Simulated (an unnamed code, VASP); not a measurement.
# One calculation of Ru, two programs

```
Ru
1.0
     0.00000    1.85342    1.85342
     1.85342    0.00000    1.85342
     1.85342    1.85342    0.00000
Ru
1
Direct
  0.00000 0.00000 0.00000
```

Alike in both runs: task single point; functional PBE; k mesh 23 × 23 × 23; occupations fermi-dirac, width 0.05 eV; collinear spin.

```csv
,VASP,unnamed code
version,VASP 6.6.1,unnamed code
potentials or method,"VASP PAW PBE potentials, release 64 (Ru_pv)","plane waves (420 eV) with PAW, scalar-relativistic"
plane-wave cutoff (eV),520,420
valence electrons in the cell,14,16
```

|  | VASP | unnamed code | unnamed code less VASP |
| --- | --- | --- | --- |
| net moment per atom (μB) | 0.00 | 0.00 | -0.001 |

With one functional, cell and mesh, what is left measures potentials, basis and numerics. VASP's potentials hold 14 valence electrons a cell and the unnamed code's 16, so a difference there can come from the potentials and not from the codes. The unnamed code's warnings: seeded moment not kept.
